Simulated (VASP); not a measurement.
## InP: single point with PBE

Crystal: InP.

```
In P
1.0
     0.00000    2.97998    2.97998
     2.97998    0.00000    2.97998
     2.97998    2.97998    0.00000
In P
1 1
Cartesian
  0.0000 0.0000 0.0000
  1.4900 1.4900 1.4900
```

```
Program             : VASP 6.6.1
Task                : single point
Functional          : PBE
Potentials or basis : VASP PAW PBE potentials, release 64 (In_d, P)
Cutoff              : 500 eV
k mesh              : 8 × 8 × 8
Occupations         : gaussian, width 0.02 eV
Spin                : no spin polarisation
```

```
Pressure               : -0.1 GPa
Band gap on the k mesh : 0.44 eV
```

Levels at points of the mesh, in eV from the valence-band top:
| k point | band 5 | band 6 | band 7 | band 8 | band 9 | band 10 | band 11 | band 12 | band 13 | band 14 |
| --- | --- | --- | --- | --- | --- | --- | --- | --- | --- | --- |
| (0.00, 0.00, 0.00) | -13.97 | -11.19 | 0.00 | 0.00 | 0.00 | 0.44 | 4.09 | 4.09 | 4.09 | 8.35 |
| (0.50, 0.00, 0.00) | -13.96 | -9.62 | -5.47 | -0.90 | -0.90 | 1.38 | 4.80 | 4.80 | 6.99 | 9.26 |
| (0.50, 0.50, 0.00) | -13.94 | -9.02 | -5.54 | -2.16 | -2.16 | 1.85 | 2.26 | 8.91 | 9.26 | 9.26 |

It took 17 s on 1 thread of Intel Xeon 8481C, with other jobs on the host, peak memory 0.18 GiB.

Caveat: semilocal functionals underestimate gaps, and a narrow one can read as zero; spin-orbit coupling is left out, which moves the levels of the heavy elements.
